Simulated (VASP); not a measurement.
# Ta4Ag4N3 (an interface model) in VASP: notebook

Runs on Ta4Ag4N3 (an interface model). Level: PBEsol. Tasks: single point.

Everything below comes from runs of VASP 6.6.1. Logs are shortened: lines on timing, memory, paths and dates and some standing lists are left out, and cuts for length are marked.

**1. The cell of the first run**

The cell holds layers of an interface, 11 atoms: a = 2.926 Å, b = 2.926 Å, c = 30.002 Å, α = 90.00°, β = 90.00°, γ = 120.00°.

**2. Single point, PBEsol**

Contents of INCAR:

```
SYSTEM = Ta4Ag4N3
ALGO = Normal ; DIPOL = 0.5 0.5 0.467
EDIFF = 1E-6 ; ENCUT = 520
GGA = PS ; GGA_COMPAT = .FALSE.
IDIPOL = 3 ; ISIF = 2
ISMEAR = 1 ; LASPH = .TRUE.
LCHARG = .FALSE. ; LDIPOL = .TRUE.
LREAL = .FALSE. ; LWAVE = .FALSE.
NBANDS = 62 ; NELM = 120
NELMDL = -8 ; PREC = Accurate
SIGMA = 0.1
```

Contents of KPOINTS:

```
k-points
0
G
  10 10 1
  0 0 0
```

Contents of POSCAR:

```
Ta4Ag4N3
1.0
    2.9261087191      0.0000000000      0.0000000000
   -1.4630543596      2.5340844850      0.0000000000
    0.0000000000      0.0000000000     30.0020044732
Ta N Ag
4 3 4
Direct
    0.0000000000      0.0000000000      0.1999866377
    0.0000000000      0.0000000000      0.2954191144
    0.0000000000      0.0000000000      0.3914578039
    0.0000000000      0.0000000000      0.4873035494
    0.3333333333      0.6666666667      0.2483522818
    0.3333333333      0.6666666667      0.3434337416
    0.3333333333      0.6666666667      0.4385899059
    0.6666666667      0.3333333333      0.5672567153
    0.3333333333      0.6666666667      0.6441228697
    0.0000000000      0.0000000000      0.7200337486
    0.6666666667      0.3333333333      0.7957608261
```

Potentials or basis: VASP PAW PBE potentials, release 64 (Ta_pv, N, Ag).

Launch:

```console
> cat potpaw_PBE.64/Ta_pv/POTCAR potpaw_PBE.64/N/POTCAR potpaw_PBE.64/Ag/POTCAR > POTCAR
> mpirun -np 1 vasp_std > vasp.out
```

OUTCAR:

```text
SYSTEM = Ta4Ag4N3
   EDIFF = 1E-6
   ENCUT = 520
   GGA = PS
   ISIF = 2
   ISMEAR = 1
   LASPH = .TRUE.
   LREAL = .FALSE.
   NELM = 120
   NELMDL = -8
   PREC = Accurate

 ion  position               nearest neighbor table
   1  0.000  0.000  0.200-   5 2.23   5 2.23   5 2.23   2 2.86
   2  0.000  0.000  0.295-   5 2.20   5 2.20   5 2.20   6 2.22   6 2.22   6 2.22   1 2.86   3 2.88

   3  0.000  0.000  0.391-   7 2.20   7 2.20   7 2.20   6 2.22   6 2.22   6 2.22   4 2.88   2 2.88

   4  0.000  0.000  0.487-   7 2.23   7 2.23   7 2.23   3 2.88   8 2.93   8 2.93   8 2.93
   5  0.333  0.667  0.248-   2 2.20   2 2.20   2 2.20   1 2.23   1 2.23   1 2.23
   6  0.333  0.667  0.343-   2 2.22   2 2.22   2 2.22   3 2.22   3 2.22   3 2.22
   7  0.333  0.667  0.439-   3 2.20   3 2.20   3 2.20   4 2.23   4 2.23   4 2.23
   8  0.667  0.333  0.567-   9 2.86   9 2.86   9 2.86   4 2.93   4 2.93   4 2.93
   9  0.333  0.667  0.644-  10 2.84  10 2.84  10 2.84   8 2.86   8 2.86   8 2.86
  10  0.000  0.000  0.720-  11 2.83  11 2.83  11 2.83   9 2.84   9 2.84   9 2.84
  11  0.667  0.333  0.796-  10 2.83  10 2.83  10 2.83

  LATTYP: Found a hexagonal cell.
 ALAT       =     2.9261087191
 C/A-ratio  =    10.2532090750

  Lattice vectors:

 A1 = (   2.9261087191,   0.0000000000,   0.0000000000)
 A2 = (  -1.4630543596,   2.5340844850,   0.0000000000)
 A3 = (   0.0000000000,   0.0000000000,  30.0020044732)

Analysis of symmetry for initial positions (statically):
=====================================================================
 Subroutine PRICEL returns:
 Original cell was already a primitive cell.

 Routine SETGRP: Setting up the symmetry group for a
 hexagonal supercell.

 Subroutine GETGRP returns: Found  6 space group operations
 (whereof  6 operations were pure point group operations)
 out of a pool of 24 trial point group operations.

The static configuration has the point symmetry C_3v.

Analysis of symmetry for dynamics (positions and initial velocities):
=====================================================================
 Subroutine PRICEL returns:
 Original cell was already a primitive cell.

 Routine SETGRP: Setting up the symmetry group for a
 hexagonal supercell.

 Subroutine GETGRP returns: Found  6 space group operations
 (whereof  6 operations were pure point group operations)
 out of a pool of 24 trial point group operations.

The dynamic configuration has the point symmetry C_3v.

 Subroutine INISYM returns: Found  6 space group operations
 (whereof  6 operations are pure point group operations),
 and found     1 'primitive' translations

----------------------------------------------------------------------------------------

                                     Primitive cell

  volume of cell :     222.4651

  direct lattice vectors                    reciprocal lattice vectors
     2.926108719  0.000000000  0.000000000     0.341750801  0.197309917  0.000000000
    -1.463054360  2.534084485  0.000000000     0.000000000  0.394619834  0.000000000
     0.000000000  0.000000000 30.002004473     0.000000000  0.000000000  0.033331106

  length of vectors
     2.926108719  2.926108719 30.002004473     0.394619834  0.394619834  0.033331106

  position of ions in fractional coordinates (direct lattice)
     0.000000000  0.000000000  0.199986638
     0.000000000  0.000000000  0.295419114
     0.000000000  0.000000000  0.391457804
     0.000000000  0.000000000  0.487303549
     0.333333333  0.666666667  0.248352282
     0.333333333  0.666666667  0.343433742
     0.333333333  0.666666667  0.438589906
     0.666666667  0.333333333  0.567256715
     0.333333333  0.666666667  0.644122870
     0.000000000  0.000000000  0.720033749
     0.666666667  0.333333333  0.795760826

  ion indices of the primitive-cell ions
   primitive index   ion index
                 1           1
                 2           2
                 3           3
                 4           4
                 5           5
                 6           6
                 7           7
                 8           8
                 9           9
                10          10
                11          11

----------------------------------------------------------------------------------------

 KPOINTS: k-points

Automatic generation of k-mesh.
 Grid dimensions read from file:
 generate k-points for:   10   10    1

 Generating k-lattice:

  Cartesian coordinates                     Fractional coordinates (reciprocal lattice)
     0.034175080  0.019730992  0.000000000     0.100000000  0.000000000  0.000000000
     0.000000000  0.039461983  0.000000000     0.000000000  0.100000000  0.000000000
     0.000000000  0.000000000  0.033331106     0.000000000  0.000000000  1.000000000

  Length of vectors
     0.039461983  0.039461983  0.033331106

  Shift w.r.t. Gamma in fractional coordinates (k-lattice)
     0.000000000  0.000000000  0.000000000

 Subroutine IBZKPT returns following result:
 ===========================================

 Found     14 irreducible k-points:

 Following reciprocal coordinates:
            Coordinates               Weight
  0.000000  0.000000  0.000000      1.000000
  0.100000  0.000000  0.000000      6.000000
  0.200000  0.000000  0.000000      6.000000
  0.300000  0.000000  0.000000      6.000000
  0.400000 -0.000000  0.000000      6.000000
  0.500000  0.000000  0.000000      3.000000
  0.100000  0.100000  0.000000      6.000000
  0.200000  0.100000  0.000000     12.000000
  0.300000  0.100000  0.000000     12.000000
  0.400000  0.100000  0.000000     12.000000
  0.200000  0.200000  0.000000      6.000000
  0.300000  0.200000  0.000000     12.000000
  0.400000  0.200000  0.000000      6.000000
  0.300000  0.300000  0.000000      6.000000
   k-points           NKPTS =     14   k-points in BZ     NKDIM =     14   number of bands    NBANDS=     62
   number of dos      NEDOS =    301   number of ions     NIONS =     11
   total plane-waves  NPLWV = 129024
   dimension x,y,z NGX =    24 NGY =   24 NGZ =  224
   dimension x,y,z NGXF=    48 NGYF=   48 NGZF=  448
   ions per type =               4   3   4
   NGX,Y,Z   is equivalent  to a cutoff of  13.64, 13.64, 12.41 a.u.
   NGXF,Y,Z  is equivalent  to a cutoff of  27.27, 27.27, 24.82 a.u.
 SYSTEM =  Ta4Ag4N3
   PREC   = accura    normal or accurate (medium, high low for compatibility)
   ISTART =      0    job   : 0-new  1-cont  2-samecut
   ICHARG =      2    charge: 1-file 2-atom 10-const
   ISPIN  =      1    spin polarized calculation?
   LNONCOLLINEAR =      F non collinear calculations
   LSORBIT =      F    spin-orbit coupling
   LASPH  =      T    aspherical Exc in radial PAW
   ENCUT  =  520.0 eV  38.22 Ry    6.18 a.u.   5.44  5.44 55.78*2*pi/ulx,y,z
   NELM   =    120;   NELMIN=  2; NELMDL= -8     # of ELM steps
   EDIFF  = 0.1E-05   stopping-criterion for ELM
   LREAL  =      F    real-space projection
   EDIFFG = 0.1E-04   stopping-criterion for IOM
   NSW    =      0    number of steps for IOM
   IBRION =     -1    ionic relax: 0-MD 1-quasi-New 2-CG
   NFREE  =      0    steps in history (QN), initial steepest desc. (CG)
   ISIF   =      2    stress and relaxation
   ISYM   =      2    0-nonsym 1-usesym 2-fastsym
   POTIM  = 0.5000    time-step for ionic-motion
   TEBEG  =    0.0;   TEEND  =   0.0 temperature during run
   PSTRESS=    0.0 pullay stress
   NELECT =     103.0000    total number of electrons
   NUPDOWN=      -1.0000    fix difference up-down
   EMIN   =  10.00;   EMAX   =-10.00  energy-range for DOS
   EFERMI =   0.00;   METHOD = LEGACY
   ISMEAR =     1;   SIGMA  =   0.10  broadening in eV -4-tet -1-fermi 0-gaus
   EFERMI_NEDOS =   21; number of points for ismear=-14 and -15
   IALGO  =     38    algorithm
   IMIX   =      4    mixing-type and parameters
     AMIX     =   0.40;   BMIX     =  1.00
     AMIX_MAG =   1.60;   BMIX_MAG =  1.00
  volume/ion in A,a.u.               =      20.22       136.48
  Fermi-wavevector in a.u.,A,eV,Ry     =   1.266485  2.393309 21.823522  1.603984
  Thomas-Fermi vector in A             =   2.399683
   LORBIT       =      0    0 simple, 1 ext, 2 COOP (PROOUT), +10 PAW based schemes
   GGA     = PS    functional components
   LHFCALC =     F    Hartree Fock is set to
   AEXX    =    0.0000 exact exchange contribution
   IVDW    =     0    specifies the selected vdW correction
   LEPSILON=     F    determine dielectric tensor
   LRPA    =     F    only Hartree local field effects (RPA)
 non-spin polarized calculation
 Methfessel and Paxton  Order N= 1 SIGMA  =   0.10
  energy-cutoff  :      520.00
  volume of cell :      222.47
 maximum number of plane-waves:      6099
 NGX is ok and might be reduce to    24
   NGX = 11   NGY = 11   NGZ =111

 dipolmoment           0.000000      0.000000      0.384486 electrons x Angstroem

 number of electron     103.0000023 magnetization

 dipolmoment           0.000000      0.000000     -0.025375 electrons x Angstroem

 Free energy of the ion-electron system (eV)
  ---------------------------------------------------
  ext. energy  EPLUGINS =         0.00000000
  ---------------------------------------------------
  free energy    TOTEN  =       -94.60093444 eV

  energy without entropy =      -94.60280789  energy(sigma->0) =      -94.60155892

 E-fermi :   3.7395     XC(G=0):  -9.3521

 val. band max:        3.6712541898   @ k =   0.2000   0.1000   0.0000
 cond. band min:       3.7517023304   @ k =   0.4000  -0.0000   0.0000
 fundamental gap:      0.0804481406
 Fermi energy:         3.7394578191

 k-point     1 :       0.0000    0.0000    0.0000
  band No.  band energies     occupation
      1     -31.6917      2.00000
      2     -31.3524      2.00000
      3     -30.9807      2.00000
      4     -30.8466      2.00000
      5     -30.5998      2.00000
      6     -30.5998      2.00000
[... 899 lines left out ...]
     61       8.0352      0.00000
     62       8.2362      0.00000

------------------------ aborting loop because EDIFF is reached ----------------------------------------

 vacuum level on the upper side and lower side of the slab       (xc-potential included)        -0.783        -0.051

  FORCE on cell =-STRESS in cart. coord.  units (eV):
  Direction    XX          YY          ZZ          XY          YZ          ZX
  --------------------------------------------------------------------------------------
  -------------------------------------------------------------------------------------
  Total       -4.3598932     -4.3598932     -0.3274294      0.0000000     -0.0000000     -0.0000000
  in kB      -31.3996363    -31.3996363     -2.3581231      0.0000000     -0.0000000     -0.0000000
  external PRESSURE =     -21.7191319 kB  Pullay stress =       0.0000000 kB

 VOLUME and BASIS-vectors are now :
 -----------------------------------------------------------------------------
  energy-cutoff  :      520.00
  volume of cell :      222.47
      direct lattice vectors                 reciprocal lattice vectors
     2.926108719  0.000000000  0.000000000     0.341750801  0.197309917  0.000000000
    -1.463054360  2.534084485  0.000000000     0.000000000  0.394619834  0.000000000
     0.000000000  0.000000000 30.002004473     0.000000000  0.000000000  0.033331106

 POSITION                                       TOTAL-FORCE (eV/Angst)
 -----------------------------------------------------------------------------------
      0.00000      0.00000      6.00000        -0.000000      0.000000     -0.002804
      0.00000      0.00000      8.86317        -0.000000      0.000000     -0.000302
      0.00000      0.00000     11.74452        -0.000000      0.000000      0.007755
      0.00000      0.00000     14.62008        -0.000000      0.000000      0.023120
     -0.00000      1.68939      7.45107         0.000000      0.000000     -0.002319
     -0.00000      1.68939     10.30370         0.000000     -0.000000     -0.000821
     -0.00000      1.68939     13.15858        -0.000000     -0.000000      0.007197
      1.46305      0.84469     17.01884        -0.000000     -0.000000      0.000708
     -0.00000      1.68939     19.32498        -0.000000      0.000000     -0.004564
      0.00000      0.00000     21.60246         0.000000      0.000000     -0.008565
      1.46305      0.84469     23.87442         0.000000     -0.000000     -0.019406
 -----------------------------------------------------------------------------------
    total drift:                                0.000000     -0.000000     -0.000458

  FREE ENERGIE OF THE ION-ELECTRON SYSTEM (eV)
  ---------------------------------------------------
  free  energy   TOTEN  =       -94.6009344427 eV

  energy  without entropy=      -94.6028078875  energy(sigma->0) =      -94.60155892

 vacuum level on the upper side and lower side of the slab         7.787         8.526
```

Run time: 36 min. Hardware: 1 thread of Intel Xeon 8259CL, shared host; peak memory 0.46 GiB.

What came out:

* Free energy: -94.6009 eV
* Largest force: 0.023 eV/Å
* Band gap on the k mesh: zero (an odd number of electrons rules out a gap without spin polarisation)

Forces in eV/Å, atoms in the order of the input:
```
Ta   0.000  0.000 -0.003
Ta   0.000  0.000  0.000
Ta   0.000  0.000  0.008
Ta   0.000  0.000  0.023
N    0.000  0.000 -0.002
N    0.000  0.000 -0.001
N    0.000  0.000  0.007
Ag   0.000  0.000  0.001
Ag   0.000  0.000 -0.005
Ag   0.000  0.000 -0.009
Ag   0.000  0.000 -0.019
```

Caveat: the PAW data sets were made with another functional, which shifts forces and pressure a little; spin-orbit coupling is left out, which moves the levels of the heavy elements.

[end of part 1 of 2]

The gap in the log of VASP goes by the Fermi energy; the results here count the filled bands.